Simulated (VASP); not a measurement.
# CsBr (Pm-3m) in VASP: a series of runs

The runs below take CsBr through single point, with PBE, LDA.

Everything below comes from runs of VASP 6.6.1. Logs are shortened: lines on timing, memory, paths and dates and some standing lists are left out, and cuts for length are marked.

## (1) The cell of the first run

It takes space group Pm-3m (No. 221, cubic). Conventional cell: a = 4.326 Å, b = 4.326 Å, c = 4.326 Å, α = 90.00°, β = 90.00°, γ = 90.00°. Cs (site symmetry m-3m) has 8 Br at 3.75 Å and 6 Cs at 4.33 Å within 4.9 Å. Br (site symmetry m-3m) has 8 Cs at 3.75 Å and 6 Br at 4.33 Å within 4.9 Å.

## (2) Single point, PBE

File INCAR:

```
SYSTEM = CsBr
PREC     = Accurate       ! precision mode
ENCUT    = 500            ! plane-wave cutoff, eV
EDIFF    = 1E-6           ! SCF threshold, eV
ISMEAR   = -1             ! smearing method
SIGMA    = 0.025          ! smearing width, eV
LREAL    = .FALSE.        ! projectors in reciprocal space
LASPH    = .TRUE.         ! aspherical terms in the spheres
NELM     = 120            ! most SCF steps
ALGO     = Normal         ! electronic algorithm
ISIF     = 2              ! what is computed and relaxed
LWAVE    = .FALSE.        ! write WAVECAR
LCHARG   = .FALSE.        ! write CHGCAR
GGA      = PE             ! functional
NBANDS   = 15             ! bands
GGA_COMPAT= .FALSE.
```

File KPOINTS:

```
Automatic mesh
0
G
  6 6 6
  0 0 0
```

File POSCAR:

```
CsBr
1.0
    4.3256222200      0.0000000000      0.0000000000
    0.0000000000      4.3256222200      0.0000000000
    0.0000000000      0.0000000000      4.3256222200
Cs Br
1 1
Direct
    0.0000000000      0.0000000000      0.0000000000
    0.5000000000      0.5000000000      0.5000000000
```

Potentials or basis: VASP PAW PBE potentials, release 64 (Cs_sv, Br).

Command:

```console
> cat potpaw_PBE.64/Cs_sv/POTCAR potpaw_PBE.64/Br/POTCAR > POTCAR
> mpirun -np 1 vasp_std > vasp.out
```

OUTCAR:

```text
SYSTEM = CsBr
   PREC = Accurate
   ENCUT = 500
   EDIFF = 1E-6
   ISMEAR = -1
   LREAL = .FALSE.
   LASPH = .TRUE.
   NELM = 120
   ISIF = 2
   GGA = PE

 ion  position               nearest neighbor table
   1  0.000  0.000  0.000-
   2  0.500  0.500  0.500-

  LATTYP: Found a simple cubic cell.
 ALAT       =     4.3256222200

  Lattice vectors:

 A1 = (   4.3256222200,   0.0000000000,   0.0000000000)
 A2 = (   0.0000000000,   4.3256222200,   0.0000000000)
 A3 = (   0.0000000000,   0.0000000000,   4.3256222200)

Analysis of symmetry for initial positions (statically):
=====================================================================
 Subroutine PRICEL returns:
 Original cell was already a primitive cell.

 Routine SETGRP: Setting up the symmetry group for a
 simple cubic supercell.

 Subroutine GETGRP returns: Found 48 space group operations
 (whereof 48 operations were pure point group operations)
 out of a pool of 48 trial point group operations.

The static configuration has the point symmetry O_h .

Analysis of symmetry for dynamics (positions and initial velocities):
=====================================================================
 Subroutine PRICEL returns:
 Original cell was already a primitive cell.

 Routine SETGRP: Setting up the symmetry group for a
 simple cubic supercell.

 Subroutine GETGRP returns: Found 48 space group operations
 (whereof 48 operations were pure point group operations)
 out of a pool of 48 trial point group operations.

The dynamic configuration has the point symmetry O_h .

 Subroutine INISYM returns: Found 48 space group operations
 (whereof 48 operations are pure point group operations),
 and found     1 'primitive' translations

----------------------------------------------------------------------------------------

                                     Primitive cell

  volume of cell :      80.9368

  direct lattice vectors                    reciprocal lattice vectors
     4.325622220  0.000000000  0.000000000     0.231180614  0.000000000  0.000000000
     0.000000000  4.325622220  0.000000000     0.000000000  0.231180614  0.000000000
     0.000000000  0.000000000  4.325622220     0.000000000  0.000000000  0.231180614

  length of vectors
     4.325622220  4.325622220  4.325622220     0.231180614  0.231180614  0.231180614

  position of ions in fractional coordinates (direct lattice)
     0.000000000  0.000000000  0.000000000
     0.500000000  0.500000000  0.500000000

  ion indices of the primitive-cell ions
   primitive index   ion index
                 1           1
                 2           2

----------------------------------------------------------------------------------------

 KPOINTS: Automatic mesh

Automatic generation of k-mesh.
 Grid dimensions read from file:
 generate k-points for:    6    6    6

 Generating k-lattice:

  Cartesian coordinates                     Fractional coordinates (reciprocal lattice)
     0.038530102  0.000000000  0.000000000     0.166666667  0.000000000  0.000000000
     0.000000000  0.038530102  0.000000000     0.000000000  0.166666667  0.000000000
     0.000000000  0.000000000  0.038530102     0.000000000  0.000000000  0.166666667

  Length of vectors
     0.038530102  0.038530102  0.038530102

  Shift w.r.t. Gamma in fractional coordinates (k-lattice)
     0.000000000  0.000000000  0.000000000

 Subroutine IBZKPT returns following result:
 ===========================================

 Found     20 irreducible k-points:

 Following reciprocal coordinates:
            Coordinates               Weight
  0.000000  0.000000  0.000000      1.000000
  0.166667  0.000000  0.000000      6.000000
  0.333333  0.000000  0.000000      6.000000
  0.500000  0.000000  0.000000      3.000000
  0.166667  0.166667  0.000000     12.000000
  0.333333  0.166667  0.000000     24.000000
[... 12 lines left out ...]
  0.500000  0.500000  0.333333      6.000000
  0.500000  0.500000  0.500000      1.000000
   k-points           NKPTS =     20   k-points in BZ     NKDIM =     20   number of bands    NBANDS=     15
   number of dos      NEDOS =    301   number of ions     NIONS =      2
   total plane-waves  NPLWV =  32768
   dimension x,y,z NGX =    32 NGY =   32 NGZ =   32
   dimension x,y,z NGXF=    64 NGYF=   64 NGZF=   64
   ions per type =               1   1
   NGX,Y,Z   is equivalent  to a cutoff of  12.30, 12.30, 12.30 a.u.
   NGXF,Y,Z  is equivalent  to a cutoff of  24.60, 24.60, 24.60 a.u.
 SYSTEM =  CsBr
   PREC   = accura    normal or accurate (medium, high low for compatibility)
   ISTART =      0    job   : 0-new  1-cont  2-samecut
   ICHARG =      2    charge: 1-file 2-atom 10-const
   ISPIN  =      1    spin polarized calculation?
   LNONCOLLINEAR =      F non collinear calculations
   LSORBIT =      F    spin-orbit coupling
   LASPH  =      T    aspherical Exc in radial PAW
   ENCUT  =  500.0 eV  36.75 Ry    6.06 a.u.   7.89  7.89  7.89*2*pi/ulx,y,z
   NELM   =    120;   NELMIN=  2; NELMDL= -5     # of ELM steps
   EDIFF  = 0.1E-05   stopping-criterion for ELM
   LREAL  =      F    real-space projection
   EDIFFG = 0.1E-04   stopping-criterion for IOM
   NSW    =      0    number of steps for IOM
   IBRION =     -1    ionic relax: 0-MD 1-quasi-New 2-CG
   NFREE  =      0    steps in history (QN), initial steepest desc. (CG)
   ISIF   =      2    stress and relaxation
   ISYM   =      2    0-nonsym 1-usesym 2-fastsym
   POTIM  = 0.5000    time-step for ionic-motion
   TEBEG  =    0.0;   TEEND  =   0.0 temperature during run
   PSTRESS=    0.0 pullay stress
   NELECT =      16.0000    total number of electrons
   NUPDOWN=      -1.0000    fix difference up-down
   EMIN   =  10.00;   EMAX   =-10.00  energy-range for DOS
   EFERMI =   0.00;   METHOD = LEGACY
   ISMEAR =    -1;   SIGMA  =   0.03  broadening in eV -4-tet -1-fermi 0-gaus
   EFERMI_NEDOS =   21; number of points for ismear=-14 and -15
   IALGO  =     38    algorithm
   IMIX   =      4    mixing-type and parameters
     AMIX     =   0.40;   BMIX     =  1.00
     AMIX_MAG =   1.60;   BMIX_MAG =  1.00
  volume/ion in A,a.u.               =      40.47       273.09
  Fermi-wavevector in a.u.,A,eV,Ry     =   0.953673  1.802181 12.374397  0.909493
  Thomas-Fermi vector in A             =   2.082350
   LORBIT       =      0    0 simple, 1 ext, 2 COOP (PROOUT), +10 PAW based schemes
   GGA     = PE    functional components
   LHFCALC =     F    Hartree Fock is set to
   AEXX    =    0.0000 exact exchange contribution
   IVDW    =     0    specifies the selected vdW correction
   LEPSILON=     F    determine dielectric tensor
   LRPA    =     F    only Hartree local field effects (RPA)
 non-spin polarized calculation
  energy-cutoff  :      500.00
  volume of cell :       80.94
 maximum number of plane-waves:      2103
 NGX is ok and might be reduce to    32
   NGX = 15   NGY = 15   NGZ = 15

 number of electron      16.0000002 magnetization

 Free energy of the ion-electron system (eV)
  ---------------------------------------------------
  ext. energy  EPLUGINS =         0.00000000
  ---------------------------------------------------
  free energy    TOTEN  =        -6.01661605 eV

  energy without entropy =       -6.01661605  energy(sigma->0) =       -6.01661605

 E-fermi :   0.1799     XC(G=0):  -7.9522

 val. band max:       -0.4296969864   @ k =   0.5000   0.5000   0.0000
 cond. band min:       3.9790098695   @ k =   0.0000   0.0000   0.0000
 fundamental gap:      4.4087068559
 Fermi energy:         0.1798996119

 k-point     1 :       0.0000    0.0000    0.0000
  band No.  band energies     occupation
      1     -20.2505      2.00000
      2     -12.7672      2.00000
      3      -6.8548      2.00000
      4      -6.8548      2.00000
      5      -6.8548      2.00000
      6      -0.4394      2.00000
      7      -0.4394      2.00000
      8      -0.4394      2.00000
      9       3.9790      0.00000
     10       4.5076      0.00000
     11       4.5076      0.00000
     12       8.6020      0.00000
     13       8.6020      0.00000
     14       8.6020      0.00000
     15      11.5537      0.00000

 k-point     2 :       0.1667    0.0000    0.0000
  band No.  band energies     occupation
      1     -20.2386      2.00000
      2     -12.7694      2.00000
      3      -6.9542      2.00000
      4      -6.8314      2.00000
      5      -6.8314      2.00000
      6      -0.8304      2.00000
      7      -0.4853      2.00000
      8      -0.4853      2.00000
      9       4.6135      0.00000
     10       4.6806      0.00000
     11       5.0904      0.00000
     12       8.4570      0.00000
     13       8.4570      0.00000
     14       8.7382      0.00000
     15      10.2222      0.00000

 k-point     3 :       0.3333    0.0000    0.0000
  band No.  band energies     occupation
      1     -20.2148      2.00000
      2     -12.7752      2.00000
      3      -7.1355      2.00000
      4      -6.7835      2.00000
      5      -6.7835      2.00000
      6      -1.4455      2.00000
      7      -0.5801      2.00000
      8      -0.5801      2.00000
      9       5.1370      0.00000
     10       5.9259      0.00000
     11       6.4067      0.00000
     12       8.3288      0.00000
     13       8.3288      0.00000
     14       8.6376      0.00000
     15       9.0714      0.00000
[... 271 lines left out ...]
 k-point    19 :       0.5000    0.5000    0.3333
  band No.  band energies     occupation
      1     -20.1325      2.00000
      2     -12.6172      2.00000
      3      -7.2758      2.00000
      4      -7.2758      2.00000
      5      -7.1073      2.00000
      6      -1.4154      2.00000
      7      -1.4154      2.00000
      8      -1.3166      2.00000
      9       7.0364      0.00000
     10       7.1466      0.00000
     11       7.3211      0.00000
     12       7.3211      0.00000
     13       9.2559      0.00000
     14       9.2559      0.00000
     15      10.6853      0.00000

 k-point    20 :       0.5000    0.5000    0.5000
  band No.  band energies     occupation
      1     -20.1227      2.00000
      2     -12.5991      2.00000
      3      -7.2324      2.00000
      4      -7.2324      2.00000
      5      -7.2324      2.00000
      6      -1.5503      2.00000
      7      -1.5503      2.00000
      8      -1.5503      2.00000
      9       7.7639      0.00000
     10       7.7639      0.00000
     11       7.7639      0.00000
     12       8.6106      0.00000
     13       8.6106      0.00000
     14       8.6106      0.00000
     15      10.7347      0.00000

------------------------ aborting loop because EDIFF is reached ----------------------------------------

  FORCE on cell =-STRESS in cart. coord.  units (eV):
  Direction    XX          YY          ZZ          XY          YZ          ZX
  --------------------------------------------------------------------------------------
  -------------------------------------------------------------------------------------
  Total        0.3300188      0.3300188      0.3300188      0.0000000      0.0000000     -0.0000000
  in kB        6.5328624      6.5328624      6.5328624      0.0000000      0.0000000     -0.0000000
  external PRESSURE =       6.5328624 kB  Pullay stress =       0.0000000 kB

 VOLUME and BASIS-vectors are now :
 -----------------------------------------------------------------------------
  energy-cutoff  :      500.00
  volume of cell :       80.94
      direct lattice vectors                 reciprocal lattice vectors
     4.325622220  0.000000000  0.000000000     0.231180614  0.000000000  0.000000000
     0.000000000  4.325622220  0.000000000     0.000000000  0.231180614  0.000000000
     0.000000000  0.000000000  4.325622220     0.000000000  0.000000000  0.231180614

 POSITION                                       TOTAL-FORCE (eV/Angst)
 -----------------------------------------------------------------------------------
      0.00000      0.00000      0.00000         0.000000      0.000000      0.000000
      2.16281      2.16281      2.16281         0.000000      0.000000      0.000000
 -----------------------------------------------------------------------------------
    total drift:                                0.000000      0.000000     -0.000000

  FREE ENERGIE OF THE ION-ELECTRON SYSTEM (eV)
  ---------------------------------------------------
  free  energy   TOTEN  =        -6.0166160509 eV

  energy  without entropy=       -6.0166160509  energy(sigma->0) =       -6.01661605
```

Run time: 15 s. Hardware: 1 thread of Intel Xeon 6975P-C (Granite Rapids), shared host; peak memory 0.18 GiB.

Results:

| Quantity | Value |
| --- | --- |
| Free energy | -6.0166 eV |
| Pressure | 0.7 GPa |
| Band gap on the k mesh | 4.41 eV (least direct gap 4.42 eV) |

Levels at points of the mesh, in eV from the valence-band top:
```
           k point  band 6  band 7  band 8  band 9  band 10  band 11
(0.00, 0.00, 0.00)   -0.01   -0.01   -0.01    4.41     4.94     4.94
(0.50, 0.00, 0.00)   -1.27   -0.20   -0.20    5.91     7.17     7.61
(0.50, 0.50, 0.00)   -0.57   -0.57    0.00    5.24     5.48     7.20
(0.50, 0.50, 0.50)   -1.12   -1.12   -1.12    8.19     8.19     8.19
```

Caveat: spin-orbit coupling is left out, which moves the levels of the heavy elements.

## (3) Single point, PBE

File INCAR:

```
SYSTEM = CsBr
PREC = Accurate
ENCUT = 500
EDIFF = 1E-6
ISMEAR = -1
SIGMA = 0.01
LREAL = .FALSE.
LASPH = .TRUE.
NELM = 120
ALGO = Normal
ISIF = 2
LWAVE = .FALSE.
LCHARG = .FALSE.
GGA = PE
NBANDS = 15
GGA_COMPAT = .FALSE.
```

KPOINTS is that of step 2.

POSCAR is that of step 2.

Potentials or basis: VASP PAW PBE potentials, release 64 (Cs_sv, Br).

Command:

```console
> cat potpaw_PBE.64/Cs_sv/POTCAR potpaw_PBE.64/Br/POTCAR > POTCAR
> mpirun -np 1 vasp_std > vasp.out
```

Run time: 16 s. Hardware: 1 thread of Intel Xeon 6975P-C (Granite Rapids), shared host; peak memory 0.18 GiB.

The run converged. Its results:

- Free energy: -6.0166 eV
- Pressure: 0.7 GPa
- Band gap on the k mesh: 4.41 eV (least direct gap 4.42 eV)

Levels at points of the mesh, in eV from the valence-band top:
```csv
k point,band 6,band 7,band 8,band 9,band 10,band 11
"(0.00, 0.00, 0.00)",-0.01,-0.01,-0.01,4.41,4.94,4.94
"(0.50, 0.00, 0.00)",-1.27,-0.20,-0.20,5.91,7.17,7.61
"(0.50, 0.50, 0.00)",-0.57,-0.57,0.00,5.24,5.48,7.20
"(0.50, 0.50, 0.50)",-1.12,-1.12,-1.12,8.19,8.19,8.19
```

Caveat: spin-orbit coupling is left out, which moves the levels of the heavy elements.

## (4) Single point, LDA (38.04 Å³/atom)

This run uses another cell than the first one, of 38.04 Å³/atom.

Edit INCAR of step 3 so:

```diff
@@ -5,3 +5,3 @@
 ISMEAR = -1
-SIGMA = 0.01
+SIGMA = 0.05
 LREAL = .FALSE.
@@ -13,3 +13,3 @@
 LCHARG = .FALSE.
-GGA = PE
+GGA = CA
 NBANDS = 15
```

File KPOINTS:

```
regular mesh
0
G
  6 6 6
  0 0 0
```

File POSCAR:

```
CsBr
1.0
    4.2373194383      0.0000000000      0.0000000000
    0.0000000000      4.2373194383      0.0000000000
    0.0000000000      0.0000000000      4.2373194383
Cs Br
1 1
Direct
    0.0000000000      0.0000000000      0.0000000000
    0.5000000000      0.5000000000      0.5000000000
```

Potentials or basis: VASP PAW LDA potentials, release 64 (Cs_sv, Br).

Command:

```console
> cat potpaw_LDA.64/Cs_sv/POTCAR potpaw_LDA.64/Br/POTCAR > POTCAR
> mpirun -np 1 vasp_std > vasp.out
```

Wall time 19 s (1 thread of Intel Xeon Platinum 8259CL at 2.50GHz (Skylake/Cascade Lake), shared host); peak memory 0.16 GiB.

The run converged. Its results:

```
Free energy            : -6.7753 eV
Pressure               : -1.2 GPa
Band gap on the k mesh : 4.27 eV
```

Levels at points of the mesh, in eV from the valence-band top:
```tsv
k point	band 5	band 6	band 7	band 8	band 9	band 10	band 11	band 12
(0.00, 0.00, 0.00)	-6.26	0.00	0.00	0.00	4.27	4.62	4.62	9.14
(0.50, 0.00, 0.00)	-6.13	-1.48	-0.26	-0.26	5.69	7.23	7.67	8.07
(0.50, 0.50, 0.00)	-6.05	-0.60	-0.60	-0.02	5.00	5.28	7.10	7.10
(0.50, 0.50, 0.50)	-6.72	-1.33	-1.33	-1.33	8.33	8.33	8.33	9.08
```

Caveat: spin-orbit coupling is left out, which moves the levels of the heavy elements.

(Part 1 of 2 ends here.)
